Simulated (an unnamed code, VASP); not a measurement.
TiSeS3 in VASP and in the unnamed code

```
CELL_PARAMETERS angstrom
4.72329 0.00000 0.00000
0.00000 4.72329 0.00000
0.00000 0.00000 4.72329
ATOMIC_POSITIONS crystal
Ti 0.00000 0.00000 0.00000
Se 0.50000 0.50000 0.50000
S 0.00000 0.50000 0.50000
S 0.50000 0.00000 0.50000
S 0.50000 0.50000 0.00000
```

Change from the starting cell: species swapped into the ErBRh3 type (Pm-3m, No. 221).

Alike in both runs: functional PBE; k mesh 8 × 8 × 8; occupations gaussian, width 0.1 eV; collinear spin.

The unnamed code relaxed the structure, and its values are those at the end. VASP's run is a single point on that final structure, the one shown.

|  | VASP | unnamed code |
| --- | --- | --- |
| version | VASP 6.6.1 | unnamed code |
| potentials or method | VASP PAW PBE potentials, release 64 (Ti_sv, Se, S) | scalar-relativistic, plane waves, PAW |
| plane-wave cutoff (eV) | 550 | 420 |
| valence electrons in the cell | 36 | 46 |

The unnamed code gave:

- gap on the k mesh at the Fermi level (eV): none
- pressure (GPa): 0.0
- net moment per atom (μB): 0.25
- size of the moment on the site where the two differ most (μB): 1.62

Estimate VASP's values.

gap on the k mesh at the Fermi level (eV): none; pressure (GPa): 0.0; net moment per atom (μB): 0.25; size of the moment on the site where the two differ most (μB): 1.48.

Site moments also hang on the region over which each program counts them. A gap of «none» marks a metal or a gap that the smearing closes. VASP's potentials hold 36 valence electrons a cell and the unnamed code's 46, so a difference there can come from the potentials and not from the codes.

Cost of the runs:

|  | VASP | unnamed code |
| --- | --- | --- |
| wall time | not given | 113 s |
| run on | 4 cores (one MPI rank each) | 1 thread |
| processor | Intel Xeon 6975P-C (Granite Rapids) | Intel Xeon Platinum 8259CL (Skylake/Cascade Lake) |
| launch command | `mpirun -np 4 vasp_std > vasp.out` | `dft run input.yaml --threads 1 --pin off --max-ram 2560MiB --backend cpu --events-out ev --progress --plain --runs-dir out` |

Each run was timed once on a host shared with other jobs, which can slow it. The unnamed code's time covers its whole relaxation, of 5 steps. The unnamed code was a development build.
